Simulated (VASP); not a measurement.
# SnTe in VASP: single point with HSE06

Aim: the single point of SnTe with HSE06.

All numbers are computed with VASP 6.6.1; they aren't measurements. Logs are shortened: lines on timing, memory, paths and dates and some standing lists are left out, and cuts for length are marked.

## (1) The cell of the first run

The cell holds a slab with vacuum, 8 atoms: a = 4.444 Å, b = 4.444 Å, c = 22.427 Å, α = 90.00°, β = 90.00°, γ = 90.00°.

## (2) Single point, HSE06

The input, POSCAR:

```
SnTe
1.0
    3.1422500000      3.1422500000      0.0000000000
   -3.1422500000      3.1422500000      0.0000000000
    0.0000000000      0.0000000000     22.4267490000
Te Sn
4 4
Direct
    0.5012720000      0.5007740000      0.2884800000
    0.5024680000      0.5003200000      0.5694340000
    0.0012250000      0.9992360000      0.4306610000
    0.0024530000      0.0002800000      0.7115090000
    0.9982730000      0.9987410000      0.2991980000
    0.0026410000      0.0003930000      0.5790630000
    0.5003030000      0.5002710000      0.4209810000
    0.5040760000      0.5011250000      0.7009040000
```

The input, INCAR.step1:

```
ALGO = Normal
EDIFF = 1E-5
ENCUT = 520
GGA = PE
ISIF = 2
ISMEAR = -1
KPAR = 4
LASPH = True
LCHARG = False
LREAL = False
LWAVE = True
NBANDS = 50
NELM = 100
PREC = Accurate
SIGMA = 0.05
```

The input, INCAR.step2:

```
ALGO = Normal
EDIFF = 1E-7
ENCUT = 520
GGA = PE
HFSCREEN = 0.2079
ISIF = 2
ISMEAR = -1
ISTART = 1
KPAR = 4
LASPH = True
LCHARG = False
LHFCALC = True
LREAL = False
LWAVE = False
NBANDS = 50
NELM = 100
PREC = Accurate
PRECFOCK = Fast
SIGMA = 0.05
```

The input, KPOINTS:

```
k-points
0
Gamma
  4 4 1
```

Potentials or basis: VASP PAW PBE potentials, release 64 (Te, Sn_d).

Command:

```console
cat potpaw_PBE.64/Te/POTCAR potpaw_PBE.64/Sn_d/POTCAR > POTCAR
cp INCAR.step1 INCAR
mpirun -np 4 vasp_std > vasp.out
cp INCAR.step2 INCAR
mpirun -np 4 vasp_std > vasp.out
```

OUTCAR:

```text
EDIFF = 1E-7
   ENCUT = 520
   GGA = PE
   HFSCREEN = 0.2079
   ISIF = 2
   ISMEAR = -1
   ISTART = 1
   LASPH = True
   LHFCALC = True
   LREAL = False
   NELM = 100
   PREC = Accurate
   PRECFOCK = Fast

 ion  position               nearest neighbor table
   1  0.501  0.501  0.288-   7 2.97   5 3.14   5 3.15   5 3.15   5 3.17
   2  0.502  0.500  0.569-   8 2.95   6 3.15   6 3.15   6 3.15   6 3.15   7 3.33
   3  0.001  0.999  0.431-   5 2.95   7 3.14   7 3.15   7 3.15   7 3.16   6 3.33
   4  0.002  0.000  0.712-   6 2.97   8 3.14   8 3.15   8 3.15   8 3.16
   5  0.998  0.999  0.299-   3 2.95   1 3.14   1 3.15   1 3.15   1 3.17
   6  0.003  0.000  0.579-   4 2.97   2 3.15   2 3.15   2 3.15   2 3.15   3 3.33
   7  0.500  0.500  0.421-   1 2.97   3 3.14   3 3.15   3 3.15   3 3.16   2 3.33
   8  0.504  0.501  0.701-   2 2.95   4 3.14   4 3.15   4 3.15   4 3.16

  LATTYP: Found a simple tetragonal cell.
 ALAT       =     4.4438125664
 C/A-ratio  =     5.0467360324

  Lattice vectors:

 A1 = (   3.1422500000,   3.1422500000,   0.0000000000)
 A2 = (  -3.1422500000,   3.1422500000,   0.0000000000)
 A3 = (   0.0000000000,   0.0000000000,  22.4267490000)

Analysis of symmetry for initial positions (statically):
=====================================================================
 Subroutine PRICEL returns:
 Original cell was already a primitive cell.

 Routine SETGRP: Setting up the symmetry group for a
 simple tetragonal supercell.

 Subroutine GETGRP returns: Found  1 space group operations
 (whereof  1 operations were pure point group operations)
 out of a pool of 16 trial point group operations.

The static configuration has the point symmetry C_1 .

Analysis of symmetry for dynamics (positions and initial velocities):
=====================================================================
 Subroutine PRICEL returns:
 Original cell was already a primitive cell.

 Routine SETGRP: Setting up the symmetry group for a
 simple tetragonal supercell.

 Subroutine GETGRP returns: Found  1 space group operations
 (whereof  1 operations were pure point group operations)
 out of a pool of 16 trial point group operations.

The dynamic configuration has the point symmetry C_1 .

 Subroutine INISYM returns: Found  1 space group operations
 (whereof  1 operations are pure point group operations),
 and found     1 'primitive' translations

----------------------------------------------------------------------------------------

                                     Primitive cell

  volume of cell :     442.8716

  direct lattice vectors                    reciprocal lattice vectors
     3.142250000  3.142250000  0.000000000     0.159121649  0.159121649  0.000000000
    -3.142250000  3.142250000  0.000000000    -0.159121649  0.159121649  0.000000000
     0.000000000  0.000000000 22.426749000     0.000000000  0.000000000  0.044589610

  length of vectors
     4.443812566  4.443812566 22.426749000     0.225031993  0.225031993  0.044589610

  position of ions in fractional coordinates (direct lattice)
     0.501272000  0.500774000  0.288480000
     0.502468000  0.500320000  0.569434000
     0.001225000  0.999236000  0.430661000
     0.002453000  0.000280000  0.711509000
     0.998273000  0.998741000  0.299198000
     0.002641000  0.000393000  0.579063000
     0.500303000  0.500271000  0.420981000
     0.504076000  0.501125000  0.700904000

  ion indices of the primitive-cell ions
   primitive index   ion index
                 1           1
                 2           2
                 3           3
                 4           4
                 5           5
                 6           6
                 7           7
                 8           8

----------------------------------------------------------------------------------------

 KPOINTS: k-points

Automatic generation of k-mesh.
 Grid dimensions read from file:
 generate k-points for:    4    4    1

 Generating k-lattice:

  Cartesian coordinates                     Fractional coordinates (reciprocal lattice)
     0.039780412  0.039780412  0.000000000     0.250000000  0.000000000  0.000000000
    -0.039780412  0.039780412  0.000000000     0.000000000  0.250000000  0.000000000
     0.000000000  0.000000000  0.044589610     0.000000000  0.000000000  1.000000000

  Length of vectors
     0.056257998  0.056257998  0.044589610

  Shift w.r.t. Gamma in fractional coordinates (k-lattice)
     0.000000000  0.000000000  0.000000000

 Subroutine IBZKPT returns following result:
 ===========================================

 Found     10 irreducible k-points:

 Following reciprocal coordinates:
            Coordinates               Weight
  0.000000  0.000000  0.000000      1.000000
  0.250000  0.000000  0.000000      2.000000
  0.000000  0.250000  0.000000      2.000000
  0.500000  0.000000  0.000000      1.000000
  0.000000  0.500000  0.000000      1.000000
  0.250000  0.250000  0.000000      2.000000
 -0.250000  0.250000  0.000000      2.000000
  0.500000  0.250000  0.000000      2.000000
 -0.250000  0.500000  0.000000      2.000000
  0.500000  0.500000  0.000000      1.000000
   k-points           NKPTS =     10   k-points in BZ     NKDIM =     16   number of bands    NBANDS=     50
   number of dos      NEDOS =    301   number of ions     NIONS =      8
   total plane-waves  NPLWV = 217728
   dimension x,y,z NGX =    36 NGY =   36 NGZ =  168
   dimension x,y,z NGXF=    72 NGYF=   72 NGZF=  336
   ions per type =               4   4
   NGX,Y,Z   is equivalent  to a cutoff of  13.47, 13.47, 12.45 a.u.
   NGXF,Y,Z  is equivalent  to a cutoff of  26.94, 26.94, 24.91 a.u.
 SYSTEM =  unknown system
   PREC   = accura    normal or accurate (medium, high low for compatibility)
   ISTART =      1    job   : 0-new  1-cont  2-samecut
   ICHARG =      0    charge: 1-file 2-atom 10-const
   ISPIN  =      1    spin polarized calculation?
   LNONCOLLINEAR =      F non collinear calculations
   LSORBIT =      F    spin-orbit coupling
   LASPH  =      T    aspherical Exc in radial PAW
   ENCUT  =  520.0 eV  38.22 Ry    6.18 a.u.   8.26  8.26 41.70*2*pi/ulx,y,z
   NELM   =    100;   NELMIN=  2; NELMDL=  0     # of ELM steps
   EDIFF  = 0.1E-06   stopping-criterion for ELM
   LREAL  =      F    real-space projection
   EDIFFG = 0.1E-05   stopping-criterion for IOM
   NSW    =      0    number of steps for IOM
   IBRION =     -1    ionic relax: 0-MD 1-quasi-New 2-CG
   NFREE  =      0    steps in history (QN), initial steepest desc. (CG)
   ISIF   =      2    stress and relaxation
   ISYM   =      3    0-nonsym 1-usesym 2-fastsym
   POTIM  = 0.5000    time-step for ionic-motion
   TEBEG  =    0.0;   TEEND  =   0.0 temperature during run
   PSTRESS=    0.0 pullay stress
   NELECT =      80.0000    total number of electrons
   NUPDOWN=      -1.0000    fix difference up-down
   EMIN   =  10.00;   EMAX   =-10.00  energy-range for DOS
   EFERMI =   0.00;   METHOD = LEGACY
   ISMEAR =    -1;   SIGMA  =   0.05  broadening in eV -4-tet -1-fermi 0-gaus
   EFERMI_NEDOS =   21; number of points for ismear=-14 and -15
   IALGO  =     38    algorithm
   IMIX   =      1    mixing-type and parameters
     AMIX     =   0.40;   BMIX     =  1.00
     AMIX_MAG =   1.60;   BMIX_MAG =  1.00
  volume/ion in A,a.u.               =      55.36       373.58
  Fermi-wavevector in a.u.,A,eV,Ry     =   0.925434  1.748817 11.652418  0.856429
  Thomas-Fermi vector in A             =   2.051288
   LORBIT       =      0    0 simple, 1 ext, 2 COOP (PROOUT), +10 PAW based schemes
   GGA     = PE    functional components
   LHFCALC =     T    Hartree Fock is set to
   PRECFOCK=fast      Normal, Fast or Accurate (Low or Medium for compatibility)
   ENCUT4O =  -1.0   cutoff for four orbital integrals eV
   NKREDX  =     1    reduce k-point grid by
   NKREDY  =     1    reduce k-point grid by
   NKREDZ  =     1    reduce k-point grid by
   AEXX    =    0.2500 exact exchange contribution
   HFSCREEN=    0.2079 screening length (either q_TF or 0.3 A-1)
   HFSCREENC=   0.2079 screening length for correlation (either q_TF or 0.3 A-1)
   ENCUTFOCK=  -1.0 apply spherical cutoff to Coloumb kernel
   IVDW    =     0    specifies the selected vdW correction
   LEPSILON=     F    determine dielectric tensor
   LRPA    =     F    only Hartree local field effects (RPA)
 non-spin polarized calculation
  energy-cutoff  :      520.00
  volume of cell :      442.87
 maximum number of plane-waves:     11999
 NGX is ok and might be reduce to    36

 number of electron      79.9999966 magnetization

 Free energy of the ion-electron system (eV)
  ---------------------------------------------------
  ext. energy  EPLUGINS =         0.00000000
  ---------------------------------------------------
  free energy    TOTEN  =       -35.79305972 eV

  energy without entropy =      -35.79305421  energy(sigma->0) =      -35.79305696

 E-fermi :   2.2809     XC(G=0):  -4.9217

 val. band max:        1.7000451755   @ k =   0.5000   0.0000   0.0000
 cond. band min:       2.8933738854   @ k =   0.5000   0.0000   0.0000
 fundamental gap:      1.1933287099
 Fermi energy:         2.2808883172

 k-point     1 :       0.0000    0.0000    0.0000
  band No.  band energies     occupation
      1     -22.1637      2.00000
      2     -22.1632      2.00000
      3     -22.1364      2.00000
      4     -22.1359      2.00000
      5     -22.1301      2.00000
      6     -22.1301      2.00000
[... 42 lines left out ...]
     49       6.1651      0.00000
     50       6.3840      0.00000

 k-point     2 :       0.2500    0.0000    0.0000
  band No.  band energies     occupation
      1     -22.1606      2.00000
      2     -22.1601      2.00000
      3     -22.1403      2.00000
      4     -22.1398      2.00000
      5     -22.1311      2.00000
      6     -22.1307      2.00000
[... 416 lines left out ...]
 k-point    10 :       0.5000    0.5000    0.0000
  band No.  band energies     occupation
      1     -22.1564      2.00000
      2     -22.1560      2.00000
      3     -22.1537      2.00000
      4     -22.1531      2.00000
      5     -22.1327      2.00000
      6     -22.1327      2.00000
[... 42 lines left out ...]
     49       7.9232      0.00000
     50       7.9234      0.00000

------------------------ aborting loop because EDIFF is reached ----------------------------------------

  FORCE on cell =-STRESS in cart. coord.  units (eV):
  Direction    XX          YY          ZZ          XY          YZ          ZX
  --------------------------------------------------------------------------------------
  -------------------------------------------------------------------------------------
  Total        2.4547252      2.4578563      0.3308017     -0.0001567      0.0112509     -0.0157478
  in kB        8.8804643      8.8917916      1.1967418     -0.0005670      0.0407025     -0.0569707
  external PRESSURE =       6.3229993 kB  Pullay stress =       0.0000000 kB

 VOLUME and BASIS-vectors are now :
 -----------------------------------------------------------------------------
  energy-cutoff  :      520.00
  volume of cell :      442.87
      direct lattice vectors                 reciprocal lattice vectors
     3.142250000  3.142250000  0.000000000     0.159121649  0.159121649  0.000000000
    -3.142250000  3.142250000  0.000000000    -0.159121649  0.159121649  0.000000000
     0.000000000  0.000000000 22.426749000     0.000000000  0.000000000  0.044589610

 POSITION                                       TOTAL-FORCE (eV/Angst)
 -----------------------------------------------------------------------------------
      0.00156      3.14868      6.46967         0.007054     -0.002297      0.028873
      0.00675      3.15101     12.77055         0.000166     -0.002705      0.195847
     -3.13600      3.14370      9.65833        -0.006240      0.011418     -0.196851
      0.00683      0.00859     15.95683        -0.000114     -0.000207     -0.023275
     -0.00147      6.27512      6.71004        -0.003206     -0.001479      0.044549
      0.00706      0.00953     12.98650         0.000152      0.002090      0.116287
      0.00010      3.14405      9.44124         0.002456     -0.007404     -0.118097
      0.00927      3.15859     15.71900        -0.000267      0.000584     -0.047333
 -----------------------------------------------------------------------------------
    total drift:                                0.000324      0.000566      0.000177

  FREE ENERGIE OF THE ION-ELECTRON SYSTEM (eV)
  ---------------------------------------------------
  free  energy   TOTEN  =       -35.7930597153 eV

  energy  without entropy=      -35.7930542053  energy(sigma->0) =      -35.79305696
```

It took 45 min on 4 MPI ranks of Intel Xeon Platinum 8488C (Sapphire Rapids), shared host; peak memory 0.83 GiB.

What came out:

```yaml
Free_energy: -35.7931 eV
Largest_force: 0.197 eV/Å
Band_gap_on_the_k_mesh: 1.19 eV
```

Forces on the atoms (eV/Å):
```
Te   0.007 -0.002  0.029
Te   0.000 -0.003  0.196
Te  -0.006  0.011 -0.197
Te   0.000  0.000 -0.023
Sn  -0.003 -0.001  0.045
Sn   0.000  0.002  0.116
Sn   0.002 -0.007 -0.118
Sn   0.000  0.001 -0.047
```

Caveat: there is no dipole correction, which matters where the two faces differ; the PAW data sets were made with another functional, which shifts forces and pressure a little; spin-orbit coupling is left out, which moves the levels of the heavy elements.
